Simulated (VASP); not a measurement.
# LaTiH3 (Amm2) in VASP: notebook

The runs below take LaTiH3 through single point, relaxation of cell and atoms, with PBE.

Everything below comes from runs of VASP 6.6.1. Logs are shortened: lines on timing, memory, paths and dates and some standing lists are left out, and cuts for length are marked.

### 1 The cell of the first run

The structure is orthorhombic, space group Amm2 (No. 38). Conventional cell: a = 3.342 Å, b = 6.461 Å, c = 6.166 Å, α = 90.00°, β = 90.00°, γ = 90.00°. Within 3.0 Å of La (site symmetry mm2) lie 6 H at 2.25 to 2.74 Å. Within 2.3 Å of Ti (site symmetry mm2) lie 5 H at 1.76 to 1.96 Å. Within 2.5 Å of H (site symmetry m) lie 1 H at 1.92 Å and 2 Ti at 1.96 Å and 1 La at 2.33 Å. Within 2.3 Å of H (site symmetry mm2) lie 1 Ti at 1.76 Å and 2 La at 2.25 Å.

The cell was generated, and may not be a known phase.

### 2 Single point, PBE

Contents of INCAR:

```
SYSTEM = LaTiH3
PREC     = Accurate       ! precision mode
ENCUT    = 520            ! plane-wave cutoff, eV
EDIFF    = 1E-6           ! SCF threshold, eV
ISMEAR   = 0              ! smearing method
SIGMA    = 0.1            ! smearing width, eV
LREAL    = .FALSE.        ! projectors in reciprocal space
LASPH    = .TRUE.         ! aspherical terms in the spheres
NELM     = 100            ! most SCF steps
ALGO     = Normal         ! electronic algorithm
ISIF     = 2              ! what is computed and relaxed
LWAVE    = .FALSE.        ! write WAVECAR
LCHARG   = .TRUE.         ! write CHGCAR
GGA      = PE             ! functional
LELF     = .TRUE.         ! ELF
LVHAR    = .TRUE.       
NBANDS   = 21             ! bands
```

Contents of KPOINTS:

```
Automatic mesh
0
G
  12 8 8
  0 0 0
```

Contents of POSCAR:

```
LaTiH3
1.0
    3.3419425060      0.0000000000      0.0000000000
    0.0000000000      3.2307367432      3.0832012341
    0.0000000000     -3.2307367432      3.0832012341
La Ti H
1 1 3
Direct
    0.5000000000      0.3331772688      0.3331772688
    0.0000000000      0.8613958848      0.8613958848
    0.5000000000      0.7691664515      0.0665919139
    0.5000000000      0.0665919139      0.7691664515
    0.0000000000      0.5766684910      0.5766684910
```

Potentials or basis: VASP PAW PBE potentials, release 64 (La, Ti_sv, H).

Started as:

```sh
$ cat potpaw_PBE.64/La/POTCAR potpaw_PBE.64/Ti_sv/POTCAR potpaw_PBE.64/H/POTCAR > POTCAR
$ mpirun -np 1 vasp_std > vasp.out
```

OUTCAR:

```text
SYSTEM = LaTiH3
   PREC = Accurate
   ENCUT = 520
   EDIFF = 1E-6
   ISMEAR = 0
   LREAL = .FALSE.
   LASPH = .TRUE.
   NELM = 100
   ISIF = 2
   GGA = PE

 ion  position               nearest neighbor table
   1  0.500  0.333  0.333-   5 2.25   5 2.25
   2  0.000  0.861  0.861-   5 1.76
   3  0.500  0.769  0.067-
   4  0.500  0.067  0.769-
   5  0.000  0.577  0.577-   2 1.76   1 2.25   1 2.25

  LATTYP: Found a base centered orthorhombic cell.
 ALAT       =     6.1664024682
 B/A-ratio  =     1.0478514044
 C/A-ratio  =     0.5419598418

  Lattice vectors:

 A1 = (   0.0000000000,   3.2307367432,   3.0832012341)
 A2 = (   0.0000000000,  -3.2307367432,   3.0832012341)
 A3 = (   3.3419425060,   0.0000000000,   0.0000000000)

Analysis of symmetry for initial positions (statically):
=====================================================================
 Subroutine PRICEL returns:
 Original cell was already a primitive cell.

 Routine SETGRP: Setting up the symmetry group for a
 base centered orthorhombic supercell.

 Subroutine GETGRP returns: Found  4 space group operations
 (whereof  4 operations were pure point group operations)
 out of a pool of  8 trial point group operations.

The static configuration has the point symmetry C_2v.

Analysis of symmetry for dynamics (positions and initial velocities):
=====================================================================
 Subroutine PRICEL returns:
 Original cell was already a primitive cell.

 Routine SETGRP: Setting up the symmetry group for a
 base centered orthorhombic supercell.

 Subroutine GETGRP returns: Found  4 space group operations
 (whereof  4 operations were pure point group operations)
 out of a pool of  8 trial point group operations.

The dynamic configuration has the point symmetry C_2v.

 Subroutine INISYM returns: Found  4 space group operations
 (whereof  4 operations are pure point group operations),
 and found     1 'primitive' translations

----------------------------------------------------------------------------------------

                                     Primitive cell

  volume of cell :      66.5783

  direct lattice vectors                    reciprocal lattice vectors
     3.341942506  0.000000000  0.000000000     0.299227170  0.000000000  0.000000000
     0.000000000  3.230736743  3.083201234     0.000000000  0.154763461  0.162169110
     0.000000000 -3.230736743  3.083201234     0.000000000 -0.154763461  0.162169110

  length of vectors
     3.341942506  4.465847037  4.465847037     0.299227170  0.224166342  0.224166342

  position of ions in fractional coordinates (direct lattice)
     0.500000000  0.333177269  0.333177269
     0.000000000  0.861395885  0.861395885
     0.500000000  0.769166451  0.066591914
     0.500000000  0.066591914  0.769166451
     0.000000000  0.576668491  0.576668491

  ion indices of the primitive-cell ions
   primitive index   ion index
                 1           1
                 2           2
                 3           3
                 4           4
                 5           5

----------------------------------------------------------------------------------------

 KPOINTS: Automatic mesh

Automatic generation of k-mesh.
 Grid dimensions read from file:
 generate k-points for:   12    8    8

 Generating k-lattice:

  Cartesian coordinates                     Fractional coordinates (reciprocal lattice)
     0.024935598  0.000000000  0.000000000     0.083333333  0.000000000  0.000000000
     0.000000000  0.019345433  0.020271139     0.000000000  0.125000000  0.000000000
     0.000000000 -0.019345433  0.020271139     0.000000000  0.000000000  0.125000000

  Length of vectors
     0.024935598  0.028020793  0.028020793

  Shift w.r.t. Gamma in fractional coordinates (k-lattice)
     0.000000000  0.000000000  0.000000000

 Subroutine IBZKPT returns following result:
 ===========================================

 Found    147 irreducible k-points:

 Following reciprocal coordinates:
            Coordinates               Weight
  0.000000  0.000000  0.000000      1.000000
  0.083333  0.000000  0.000000      2.000000
  0.166667  0.000000  0.000000      2.000000
  0.250000  0.000000  0.000000      2.000000
  0.333333  0.000000  0.000000      2.000000
  0.416667  0.000000  0.000000      2.000000
[... 16 lines left out ...]
  0.083333  0.375000  0.000000      8.000000
  0.166667  0.375000  0.000000      8.000000
 [... further k-points ...]
   k-points           NKPTS =    147   k-points in BZ     NKDIM =    147   number of bands    NBANDS=     21
   number of dos      NEDOS =    301   number of ions     NIONS =      5
   total plane-waves  NPLWV =  36288
   dimension x,y,z NGX =    28 NGY =   36 NGZ =   36
   dimension x,y,z NGXF=    56 NGYF=   72 NGZF=   72
   ions per type =               1   1   3
   NGX,Y,Z   is equivalent  to a cutoff of  13.93, 13.40, 13.40 a.u.
   NGXF,Y,Z  is equivalent  to a cutoff of  27.86, 26.80, 26.80 a.u.
 SYSTEM =  LaTiH3
   PREC   = accura    normal or accurate (medium, high low for compatibility)
   ISTART =      0    job   : 0-new  1-cont  2-samecut
   ICHARG =      2    charge: 1-file 2-atom 10-const
   ISPIN  =      1    spin polarized calculation?
   LNONCOLLINEAR =      F non collinear calculations
   LSORBIT =      F    spin-orbit coupling
   LASPH  =      T    aspherical Exc in radial PAW
   ENCUT  =  520.0 eV  38.22 Ry    6.18 a.u.   6.21  8.30  8.30*2*pi/ulx,y,z
   NELM   =    100;   NELMIN=  2; NELMDL= -5     # of ELM steps
   EDIFF  = 0.1E-05   stopping-criterion for ELM
   LREAL  =      F    real-space projection
   EDIFFG = 0.1E-04   stopping-criterion for IOM
   NSW    =      0    number of steps for IOM
   IBRION =     -1    ionic relax: 0-MD 1-quasi-New 2-CG
   NFREE  =      0    steps in history (QN), initial steepest desc. (CG)
   ISIF   =      2    stress and relaxation
   ISYM   =      2    0-nonsym 1-usesym 2-fastsym
   POTIM  = 0.5000    time-step for ionic-motion
   TEBEG  =    0.0;   TEEND  =   0.0 temperature during run
   PSTRESS=    0.0 pullay stress
   NELECT =      26.0000    total number of electrons
   NUPDOWN=      -1.0000    fix difference up-down
   EMIN   =  10.00;   EMAX   =-10.00  energy-range for DOS
   EFERMI =   0.00;   METHOD = LEGACY
   ISMEAR =     0;   SIGMA  =   0.10  broadening in eV -4-tet -1-fermi 0-gaus
   EFERMI_NEDOS =   21; number of points for ismear=-14 and -15
   IALGO  =     38    algorithm
   IMIX   =      4    mixing-type and parameters
     AMIX     =   0.40;   BMIX     =  1.00
     AMIX_MAG =   1.60;   BMIX_MAG =  1.00
  volume/ion in A,a.u.               =      13.32        89.86
  Fermi-wavevector in a.u.,A,eV,Ry     =   1.196617  2.261278 19.482074  1.431892
  Thomas-Fermi vector in A             =   2.332553
   LORBIT       =      0    0 simple, 1 ext, 2 COOP (PROOUT), +10 PAW based schemes
   GGA     = PE    functional components
   LHFCALC =     F    Hartree Fock is set to
   AEXX    =    0.0000 exact exchange contribution
   IVDW    =     0    specifies the selected vdW correction
   LEPSILON=     F    determine dielectric tensor
   LRPA    =     F    only Hartree local field effects (RPA)
 non-spin polarized calculation
 Gauss-broadening in eV      SIGMA  =   0.10
  energy-cutoff  :      520.00
  volume of cell :       66.58
 maximum number of plane-waves:      1810
 NGX is ok and might be reduce to    28

 number of electron      25.9999997 magnetization

 Free energy of the ion-electron system (eV)
  ---------------------------------------------------
  ext. energy  EPLUGINS =         0.00000000
  ---------------------------------------------------
  free energy    TOTEN  =       -23.65283413 eV

  energy without entropy =      -23.63495745  energy(sigma->0) =      -23.64389579

 E-fermi :   6.5607     XC(G=0):  -9.9570

 val. band max:        6.5479224477   @ k =   0.1667   0.5000   0.2500
 cond. band min:       6.5648132222   @ k =   0.2500   0.2500   0.2500
 fundamental gap:      0.0168907745
 Fermi energy:         6.5607245520

 k-point     1 :       0.0000    0.0000    0.0000
  band No.  band energies     occupation
      1     -50.6230      2.00000
      2     -26.9460      2.00000
      3     -26.8381      2.00000
      4     -26.8340      2.00000
      5     -26.0193      2.00000
      6      -9.8156      2.00000
[... 13 lines left out ...]
     20       9.0522      0.00000
     21       9.0591      0.00000

 k-point     2 :       0.0833    0.0000    0.0000
  band No.  band energies     occupation
      1     -50.6224      2.00000
      2     -26.9450      2.00000
      3     -26.8430      2.00000
      4     -26.8366      2.00000
      5     -26.0037      2.00000
      6      -9.7964      2.00000
[... 13 lines left out ...]
     20       9.0315      0.00000
     21       9.0696      0.00000

 k-point     3 :       0.1667    0.0000    0.0000
  band No.  band energies     occupation
      1     -50.6209      2.00000
      2     -26.9423      2.00000
      3     -26.8651      2.00000
      4     -26.8348      2.00000
      5     -25.9606      2.00000
      6      -9.7472      2.00000
[... 13 lines left out ...]
     20       8.9517      0.00000
     21       9.0735      0.00000
[... 457 lines left out ...]
 k-point    23 :       0.0833    0.3750    0.0000
  band No.  band energies     occupation
      1     -50.6223      2.00000
      2     -26.9485      2.00000
      3     -26.8456      2.00000
      4     -26.8406      2.00000
      5     -25.9862      2.00000
      6      -9.9746      2.00000
[... 13 lines left out ...]
     20       9.0246      0.00000
     21       9.1029      0.00000

 k-point    24 :       0.1667    0.3750    0.0000
  band No.  band energies     occupation
      1     -50.6208      2.00000
      2     -26.9453      2.00000
      3     -26.8638      2.00000
      4     -26.8404      2.00000
      5     -25.9465      2.00000
      6      -9.9149      2.00000
[... 13 lines left out ...]
     20       8.9839      0.00000
     21       9.0771      0.00000

 [... further k-points ...]

------------------------ aborting loop because EDIFF is reached ----------------------------------------

  FORCE on cell =-STRESS in cart. coord.  units (eV):
  Direction    XX          YY          ZZ          XY          YZ          ZX
  --------------------------------------------------------------------------------------
  -------------------------------------------------------------------------------------
  Total       -0.0093913     -0.0598874     -0.0522059      0.0000000      0.0000000      0.0000000
  in kB       -0.2259988     -1.4411646     -1.2563137      0.0000000      0.0000000      0.0000000
  external PRESSURE =      -0.9744924 kB  Pullay stress =       0.0000000 kB

 VOLUME and BASIS-vectors are now :
 -----------------------------------------------------------------------------
  energy-cutoff  :      520.00
  volume of cell :       66.58
      direct lattice vectors                 reciprocal lattice vectors
     3.341942506  0.000000000  0.000000000     0.299227170  0.000000000  0.000000000
     0.000000000  3.230736743  3.083201234     0.000000000  0.154763461  0.162169110
     0.000000000 -3.230736743  3.083201234     0.000000000 -0.154763461  0.162169110

 POSITION                                       TOTAL-FORCE (eV/Angst)
 -----------------------------------------------------------------------------------
      1.67097      0.00000      2.05451         0.000000      0.000000      0.006867
      0.00000      0.00000      5.31171         0.000000      0.000000      0.000893
      1.67097      2.26983      2.57681         0.000000     -0.007335      0.003978
      1.67097     -2.26983      2.57681         0.000000      0.007335      0.003978
      0.00000      0.00000      3.55597         0.000000      0.000000     -0.015717
 -----------------------------------------------------------------------------------
    total drift:                               -0.000000     -0.000000     -0.000680

  FREE ENERGIE OF THE ION-ELECTRON SYSTEM (eV)
  ---------------------------------------------------
  free  energy   TOTEN  =       -23.6528341300 eV

  energy  without entropy=      -23.6349574538  energy(sigma->0) =      -23.64389579
```

Wall time 2.6 min (1 thread of AMD EPYC 9R45 (Zen 5), shared host); peak memory 0.35 GiB.

What came out:

```
Free energy            : -23.6528 eV
Pressure               : -0.1 GPa
Largest force          : 0.016 eV/Å
Band gap on the k mesh : zero (bands 13 and 14 overlap by 0.61 eV)
```

Forces in eV/Å, atoms in the order of the input:
```
La   0.000  0.000  0.007
Ti   0.000  0.000  0.001
H    0.000 -0.007  0.004
H    0.000  0.007  0.004
H    0.000  0.000 -0.016
```

Stress tensor (GPa, compression positive):
```
-0.02  0.00  0.00
 0.00 -0.14  0.00
 0.00  0.00 -0.13
```

Levels at points of the mesh, in eV from the Fermi level:
| k point | band 11 | band 12 | band 13 | band 14 | band 15 | band 16 |
| --- | --- | --- | --- | --- | --- | --- |
| (0.00, 0.00, 0.00) | -3.25 | -0.81 | -0.36 | 0.55 | 1.00 | 1.07 |
| (0.50, 0.00, 0.00) | -3.70 | -0.57 | -0.09 | -0.08 | 0.22 | 0.50 |
| (0.00, 0.50, 0.00) | -3.69 | -0.93 | -0.10 | 0.26 | 0.72 | 0.95 |
| (0.50, 0.50, 0.00) | -4.36 | -1.44 | -0.76 | 0.84 | 1.10 | 1.80 |
| (0.00, 0.50, 0.50) | -2.75 | -0.48 | 0.31 | 0.75 | 0.83 | 0.85 |
| (0.50, 0.50, 0.50) | -3.63 | -1.33 | -0.37 | -0.26 | 0.69 | 1.22 |

Caveat: spin-orbit coupling is left out, which moves the levels of the heavy elements.

### 3 Relaxation of cell and atoms, PBE

This run uses another cell than the first one, of 13.37 Å³/atom.

Contents of INCAR:

```
SYSTEM = LaTiH3
PREC = Accurate
ENCUT = 600
EDIFF = 1E-6
ISMEAR = 0
SIGMA = 0.1
LREAL = .FALSE.
LASPH = .TRUE.
NELM = 100
ALGO = Normal
ISIF = 3
LWAVE = .FALSE.
LCHARG = .FALSE.
GGA = PE
IBRION = 2
NSW = 100
EDIFFG = -0.01
```

KPOINTS is that of step 2.

Contents of POSCAR:

```
LaTiH3
1.0
    3.3534571844      0.0000000000      0.0000000000
    0.0000000000      3.2225661401      3.0939819511
    0.0000000000     -3.2225661401      3.0939819511
La Ti H
1 1 3
Direct
    0.5000000000      0.3366403716      0.3366403716
    0.0000000000      0.8598254808      0.8598254808
    0.5000000000      0.7697125789      0.0646456014
    0.5000000000      0.0646456014      0.7697125789
    0.0000000000      0.5761759773      0.5761759773
```

Potentials or basis: VASP PAW PBE potentials, release 64 (La, Ti_sv, H).

Started as:

```sh
$ cat potpaw_PBE.64/La/POTCAR potpaw_PBE.64/Ti_sv/POTCAR potpaw_PBE.64/H/POTCAR > POTCAR
$ mpirun -np 1 vasp_std > vasp.out
```

Run time: 8 min. Hardware: 1 thread of AMD EPYC 9R45 (Zen 5), shared host; peak memory 0.38 GiB.

The run converged. Its results:

```yaml
Free_energy: -23.6548 eV
Relaxed_volume: 13.32 Å³/atom
Relaxed_cell: a = 3.346 Å, b = 4.463 Å, c = 4.463 Å, α = 92.71°, β = 90.00°, γ = 90.00°
Space_group_after_relaxing_to_0.1_Å: Amm2 (No. 38)
Energy_gained_by_relaxing: 0.4 meV/atom
Ionic_steps: 6
Pressure_after_relaxing: 0.0 GPa
Largest_force_after_relaxing: 0.010 eV/Å
Band_gap_on_the_k_mesh: zero (bands 13 and 14 overlap by 0.62 eV)
```

Forces in eV/Å, atoms in the order of the input:
```
La   0.000  0.000 -0.002
Ti   0.000  0.000 -0.010
H    0.000 -0.002  0.008
H    0.000  0.002  0.008
H    0.000  0.000 -0.004
```

The path:
| step | energy change (eV) | largest force (eV/Å) | pressure (GPa) | volume (Å³) |
| --- | --- | --- | --- | --- |
| 1 | 0.0000 | 0.0745 | -0.20 | 66.87 |
| 2 | -0.0008 | 0.0598 | -0.08 | 66.71 |
| 3 | -0.0013 | 0.0329 | 0.20 | 66.39 |
| 4 | -0.0017 | 0.0144 | 0.07 | 66.50 |
| 5 | -0.0017 | 0.0209 | 0.04 | 66.53 |
| 6 | -0.0018 | 0.0100 | -0.01 | 66.58 |

Final structure:
```cif
data_structure
_symmetry_space_group_name_H-M 'P 1'
_symmetry_Int_Tables_number 1
_cell_length_a 3.3461
_cell_length_b 4.4633
_cell_length_c 4.4633
_cell_angle_alpha 92.715
_cell_angle_beta 90.000
_cell_angle_gamma 90.000
_cell_volume 66.58
loop_
_atom_site_label
_atom_site_type_symbol
_atom_site_fract_x
_atom_site_fract_y
_atom_site_fract_z
_atom_site_occupancy
La1 La 0.50000 0.33392 0.33392 1
Ti1 Ti 0.00000 0.86182 0.86182 1
H1 H 0.50000 0.76860 0.06590 1
H2 H 0.50000 0.06590 0.76860 1
H3 H 0.00000 0.57676 0.57676 1
```

Levels at points of the mesh, in eV from the Fermi level:
| k point | band 10 | band 11 | band 12 | band 13 | band 14 | band 15 | band 16 | band 17 |
| --- | --- | --- | --- | --- | --- | --- | --- | --- |
| (0.00, 0.00, 0.00) | -4.46 | -3.23 | -0.81 | -0.38 | 0.56 | 1.00 | 1.06 | 1.10 |
| (0.50, 0.00, 0.00) | -4.32 | -3.69 | -0.56 | -0.08 | -0.08 | 0.23 | 0.51 | 1.15 |
| (0.00, 0.50, 0.00) | -4.77 | -3.69 | -0.93 | -0.09 | 0.26 | 0.72 | 0.94 | 1.09 |
| (0.50, 0.50, 0.00) | -4.80 | -4.37 | -1.44 | -0.77 | 0.84 | 1.10 | 1.80 | 2.16 |
| (0.00, 0.50, 0.50) | -4.36 | -2.74 | -0.47 | 0.32 | 0.74 | 0.82 | 0.85 | 1.01 |
| (0.50, 0.50, 0.50) | -4.60 | -3.63 | -1.33 | -0.36 | -0.26 | 0.69 | 1.22 | 2.15 |

Caveat: spin-orbit coupling is left out, which moves the levels of the heavy elements.
